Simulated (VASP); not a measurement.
A run of VASP 6.6.1 is set up as follows.

Contents of INCAR:

```
ALGO     = Normal         # electronic algorithm
EDIFF    = 1E-6           # SCF threshold, eV
ENCUT    = 400            # plane-wave cutoff, eV
GGA      = PS             # functional
GGA_COMPAT= F            
ISIF     = 2              # what is computed and relaxed
ISMEAR   = -1             # smearing method
LASPH    = T              # aspherical terms in the spheres
LCHARG   = F              # write CHGCAR
LREAL    = F              # projectors in reciprocal space
LWAVE    = F              # write WAVECAR
NBANDS   = 58             # bands
NELM     = 120            # most SCF steps
PREC     = Accurate       # precision mode
SIGMA    = 0.1            # smearing width, eV
```

KPOINTS

```
k-points
0
Gamma
  2 2 2
```

The input POSCAR:

```
W
1.0
   -3.1646900000      3.1646900000      3.1646900000
    3.1646900000     -3.1646900000      3.1646900000
    3.1646900000      3.1646900000     -3.1646900000
W
7
Direct
   -0.0017609940     -0.0017609940      0.4923259466
   -0.0017609940      0.5059130594      0.0000000000
   -0.0152433572      0.4847566428      0.5000000000
    0.5059130594     -0.0017609940      0.0000000000
    0.4847566428     -0.0152433572      0.5000000000
    0.5221825834      0.5221825834      0.0000000000
    0.5059130594      0.5059130594      0.5076740534
```

Potentials or basis: VASP PAW PBE potentials, release 64 (W_sv).

Run with:

```sh
$ cat potpaw_PBE.64/W_sv/POTCAR > POTCAR
$ mpirun -np 1 vasp_std > vasp.out
```

(1) Estimate the band gap on the k mesh.

(2) Estimate the pressure.

(3) Predict the largest force.

Results:

(1) zero (bands 49 and 50 overlap by 1.44 eV).

(2) -11.4 GPa.

(3) 0.019 eV/Å.

Caveat: the k points lie up to 0.70 Å⁻¹ apart, too coarse for converged energies and pressures of a metal; the PAW data sets were made with another functional, which shifts forces and pressure a little; spin-orbit coupling is left out, which moves the levels of the heavy elements.

The PBEsol single point behind this (7 atoms in its input) needed 22 s of wall time on one MPI rank of Intel Xeon 8481C. The host was shared with other jobs.
